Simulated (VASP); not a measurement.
The system is C.

```
C
1.0
     0.00000    1.78578    1.78578
     1.78578    0.00000    1.78578
     1.78578    1.78578    0.00000
C
2
Direct
  0.00000 0.00000 0.00000
  0.25000 0.25000 0.25000
```

Base run:

| Property | Result |
| --- | --- |
| Program | VASP 6.6.1 |
| Functional | LDA |
| Potentials or basis | VASP PAW LDA potentials, release 64 (C) |
| Cutoff | 600 eV |
| k mesh | 13 × 13 × 13 |
| Occupations | fermi-dirac, width 0.05 eV |
| Spin | no spin polarisation |

Its results: band gap on the k mesh 4.10 eV, indirect (least direct gap 5.53 eV); pressure -14.1 GPa.

Question: After a change of settings the same cell gave: band gap on the k mesh 4.13 eV, indirect (least direct gap 5.58 eV); pressure 0.7 GPa. Which change was it?
A. cutoff from 600 eV to 520 eV; further incar settings from ALGO = Normal; EDIFF = 1e-06; NBANDS = 11 to ALGO = Normal; EDIFF = 1e-08; NBANDS = 11
B. functional from LDA to PBE; potentials or basis from VASP PAW LDA potentials, release 64 (C) to VASP PAW PBE potentials, release 64 (C); cutoff from 600 eV to 520 eV
C. functional from LDA to PBEsol; potentials or basis from VASP PAW LDA potentials, release 64 (C) to VASP PAW PBE potentials, release 64 (C)
D. functional from LDA to r2SCAN; potentials or basis from VASP PAW LDA potentials, release 64 (C) to VASP PAW PBE potentials, release 64 (C); cutoff from 600 eV to 660 eV

Answer: B.

Run times: 5 timed runs behind this (inputs of 2 atoms) took 6.8 to 92 s of wall time each (median 13 s), on one MPI rank of AMD EPYC 7R43 (Zen 3) or Intel Xeon Platinum 8559C (Emerald Rapids). Among them: PBE single point, 6.8 s; LDA single point, 13 s; PBEsol single point, 16 s; r2SCAN single point, 92 s. Launch command: `mpirun -np 1 vasp_std > vasp.out`. This isn't a like-for-like benchmark. The hosts were shared with other jobs.
